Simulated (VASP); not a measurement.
# Pd (P6_3/mmc) in VASP: single point with PBEsol

Aim: the single point of Pd with PBEsol.

All numbers are computed with VASP 6.6.1; they aren't measurements. Logs are shortened: lines on timing, memory, paths and dates and some standing lists are left out, and cuts for length are marked.

## (1) The cell of the first run

It takes space group P6_3/mmc (No. 194, hexagonal). The conventional cell has a = 2.763 Å, b = 2.763 Å, c = 9.118 Å, α = 90.00°, β = 90.00°, γ = 120.00°. Within 3.6 Å of Pd (site symmetry -3m) lie 12 Pd at 2.76 to 2.78 Å. Within 3.6 Å of Pd (site symmetry -6m2) lie 12 Pd at 2.76 to 2.78 Å.

This isn't the form of Pd at room conditions, which is fcc.

## (2) Single point, PBEsol

The input, INCAR:

```
PREC     = Accurate       # precision mode
ENCUT    = 500            # plane-wave cutoff, eV
EDIFF    = 1E-6           # SCF threshold, eV
ISMEAR   = -1             # smearing method
SIGMA    = 0.05           # smearing width, eV
LREAL    = F              # projectors in reciprocal space
LASPH    = T              # aspherical terms in the spheres
NELM     = 120            # most SCF steps
ALGO     = Normal         # electronic algorithm
ISIF     = 2              # what is computed and relaxed
LWAVE    = F              # write WAVECAR
LCHARG   = F              # write CHGCAR
GGA      = PS             # functional
NBANDS   = 28             # bands
GGA_COMPAT= F
```

The input, KPOINTS:

```
Automatic mesh
0
Gamma
  9 9 3
```

The input, POSCAR:

```
Pd
1.0
    2.7625616700      0.0000000000      0.0000000000
   -1.3812808300      2.3924485800      0.0000000000
    0.0000000000      0.0000000000      9.1183940900
Pd
4
Direct
    0.0000000000      0.0000000000      0.0000000000
    0.3333333306      0.6666666708      0.2499999997
    0.0000000000      0.0000000000      0.5000000005
    0.6666666694      0.3333333292      0.7500000003
```

Potentials or basis: VASP PAW PBE potentials, release 64 (Pd).

Launch:

```sh
cat potpaw_PBE.64/Pd/POTCAR > POTCAR
mpirun -np 1 vasp_std > vasp.out
```

OUTCAR:

```text
PREC = Accurate
   ENCUT = 500
   EDIFF = 1E-6
   ISMEAR = -1
   LREAL = F
   LASPH = T
   NELM = 120
   ISIF = 2
   GGA = PS

 ion  position               nearest neighbor table
   1  0.000  0.000  0.000-   2 2.78   4 2.78   2 2.78   4 2.78   4 2.78   2 2.78
   2  0.333  0.667  0.250-   1 2.78   3 2.78   1 2.78   1 2.78   3 2.78   3 2.78
   3  0.000  0.000  0.500-   4 2.78   2 2.78   4 2.78   4 2.78   2 2.78   2 2.78
   4  0.667  0.333  0.750-   1 2.78   3 2.78   1 2.78   1 2.78   3 2.78   3 2.78

  LATTYP: Found a hexagonal cell.
 ALAT       =     2.7625616700
 C/A-ratio  =     3.3007024564

  Lattice vectors:

 A1 = (   2.7625616700,   0.0000000000,   0.0000000000)
 A2 = (  -1.3812808300,   2.3924485800,   0.0000000000)
 A3 = (   0.0000000000,   0.0000000000,   9.1183940900)

Analysis of symmetry for initial positions (statically):
=====================================================================
 Subroutine PRICEL returns:
 Original cell was already a primitive cell.

 Routine SETGRP: Setting up the symmetry group for a
 hexagonal supercell.

 Subroutine GETGRP returns: Found 24 space group operations
 (whereof 12 operations were pure point group operations)
 out of a pool of 24 trial point group operations.

The static configuration has the point symmetry D_3d.
 The point group associated with its full space group is D_6h.

Analysis of symmetry for dynamics (positions and initial velocities):
=====================================================================
 Subroutine PRICEL returns:
 Original cell was already a primitive cell.

 Routine SETGRP: Setting up the symmetry group for a
 hexagonal supercell.

 Subroutine GETGRP returns: Found 24 space group operations
 (whereof 12 operations were pure point group operations)
 out of a pool of 24 trial point group operations.

The dynamic configuration has the point symmetry D_3d.
 The point group associated with its full space group is D_6h.

 Subroutine INISYM returns: Found 24 space group operations
 (whereof 12 operations are pure point group operations),
 and found     1 'primitive' translations

----------------------------------------------------------------------------------------

                                     Primitive cell

  volume of cell :      60.2661

[... 87 lines left out ...]
   LSORBIT =      F    spin-orbit coupling
   LASPH  =      T    aspherical Exc in radial PAW
   ENCUT  =  500.0 eV  36.75 Ry    6.06 a.u.   5.04  5.04 16.62*2*pi/ulx,y,z
   NELM   =    120;   NELMIN=  2; NELMDL= -5     # of ELM steps
   EDIFF  = 0.1E-05   stopping-criterion for ELM
   LREAL  =      F    real-space projection
   EDIFFG = 0.1E-04   stopping-criterion for IOM
   NSW    =      0    number of steps for IOM
   IBRION =     -1    ionic relax: 0-MD 1-quasi-New 2-CG
   NFREE  =      0    steps in history (QN), initial steepest desc. (CG)
   ISIF   =      2    stress and relaxation
   ISYM   =      2    0-nonsym 1-usesym 2-fastsym
   POTIM  = 0.5000    time-step for ionic-motion
   TEBEG  =    0.0;   TEEND  =   0.0 temperature during run
   PSTRESS=    0.0 pullay stress
   NELECT =      40.0000    total number of electrons
   NUPDOWN=      -1.0000    fix difference up-down
   EMIN   =  10.00;   EMAX   =-10.00  energy-range for DOS
   EFERMI =   0.00;   METHOD = LEGACY
   ISMEAR =    -1;   SIGMA  =   0.05  broadening in eV -4-tet -1-fermi 0-gaus
   EFERMI_NEDOS =   21; number of points for ismear=-14 and -15
   IALGO  =     38    algorithm
   IMIX   =      4    mixing-type and parameters
     AMIX     =   0.40;   BMIX     =  1.00
     AMIX_MAG =   1.60;   BMIX_MAG =  1.00
  volume/ion in A,a.u.               =      15.07       101.67
  Fermi-wavevector in a.u.,A,eV,Ry     =   1.428029  2.698584 27.745929  2.039268
  Thomas-Fermi vector in A             =   2.548135
   LORBIT       =      0    0 simple, 1 ext, 2 COOP (PROOUT), +10 PAW based schemes
   GGA     = PS    functional components
   LHFCALC =     F    Hartree Fock is set to
   AEXX    =    0.0000 exact exchange contribution
   IVDW    =     0    specifies the selected vdW correction
   LEPSILON=     F    determine dielectric tensor
   LRPA    =     F    only Hartree local field effects (RPA)
 non-spin polarized calculation
  energy-cutoff  :      500.00
  volume of cell :       60.27
 maximum number of plane-waves:      1552
   NGX = 11   NGY = 11   NGZ = 33

 number of electron      40.0000005 magnetization

 Free energy of the ion-electron system (eV)
  ---------------------------------------------------
  ext. energy  EPLUGINS =         0.00000000
  ---------------------------------------------------
  free energy    TOTEN  =       -23.78230263 eV

  energy without entropy =      -23.69231532  energy(sigma->0) =      -23.73730897

 E-fermi :   9.2655     XC(G=0): -13.2498

 val. band max:        9.2552959427   @ k =   0.4444   0.1111   0.0000
 cond. band min:       9.2701756200   @ k =   0.3333   0.2222   0.3333
 fundamental gap:      0.0148796773
 Fermi energy:         9.2654684501

 k-point     1 :       0.0000    0.0000    0.0000
  band No.  band energies     occupation
      1       2.1898      2.00000
      2       3.8364      2.00000
      3       3.8485      2.00000
      4       4.0752      2.00000
      5       6.4066      2.00000
      6       6.4323      2.00000
[... 733 lines left out ...]
     27      18.9271      0.00000
     28      18.9271      0.00000

------------------------ aborting loop because EDIFF is reached ----------------------------------------

  FORCE on cell =-STRESS in cart. coord.  units (eV):
  Direction    XX          YY          ZZ          XY          YZ          ZX
  --------------------------------------------------------------------------------------
  -------------------------------------------------------------------------------------
  Total       -2.3825991     -2.3825990     -2.4767939     -0.0000000     -0.0000000      0.0000000
  in kB      -63.3415367    -63.3415364    -65.8457132     -0.0000001     -0.0000000      0.0000000
  external PRESSURE =     -64.1762621 kB  Pullay stress =       0.0000000 kB

 VOLUME and BASIS-vectors are now :
 -----------------------------------------------------------------------------
  energy-cutoff  :      500.00
  volume of cell :       60.27
      direct lattice vectors                 reciprocal lattice vectors
     2.762561670  0.000000000  0.000000000     0.361982869  0.208990907  0.000000000
    -1.381280830  2.392448580  0.000000000     0.000000000  0.417981815  0.000000000
     0.000000000  0.000000000  9.118394090     0.000000000  0.000000000  0.109668434

 POSITION                                       TOTAL-FORCE (eV/Angst)
 -----------------------------------------------------------------------------------
      0.00000      0.00000      0.00000         0.000000      0.000000      0.000000
     -0.00000      1.59497      2.27960        -0.000000      0.000000     -0.000000
      0.00000      0.00000      4.55920        -0.000000      0.000000      0.000000
      1.38128      0.79748      6.83880         0.000000      0.000000     -0.000000
 -----------------------------------------------------------------------------------
    total drift:                               -0.000000      0.000000     -0.000001

  FREE ENERGIE OF THE ION-ELECTRON SYSTEM (eV)
  ---------------------------------------------------
  free  energy   TOTEN  =       -23.7823026282 eV

  energy  without entropy=      -23.6923153153  energy(sigma->0) =      -23.73730897
```

stdout:

```text
POSCAR found type information on POSCAR Pd
 POSCAR found :  1 types and       4 ions
 scaLAPACK will be used
 -----------------------------------------------------------------------------
|                                                                             |
|                                                                             |
|     You enforced a specific xc type in the INCAR file but a different       |
|     I HOPE YOU KNOW WHAT YOU ARE DOING!                                     |
|                                                                             |
 -----------------------------------------------------------------------------

 LDA part: xc-table for (Slater+PW92), standard interpolation
 POSCAR, INCAR and KPOINTS ok, starting setup
 FFT: planning ... GRIDC
 FFT: planning ... GRID_SOFT
 FFT: planning ... GRID
 WAVECAR not read
 entering main loop
```

Wall time 38 s (1 thread of Intel Xeon (Emerald Rapids), shared host); peak memory 0.18 GiB.

What came out:

```
Free energy            : -23.7823 eV
Pressure               : -6.4 GPa
Band gap on the k mesh : zero (bands 20 and 21 overlap by 0.85 eV)
```

Stress tensor (GPa, compression positive):
```
-6.33  0.00  0.00
 0.00 -6.33  0.00
 0.00  0.00 -6.58
```

Caveat: the cell stands under tension; the PAW data sets were made with another functional, which shifts forces and pressure a little.
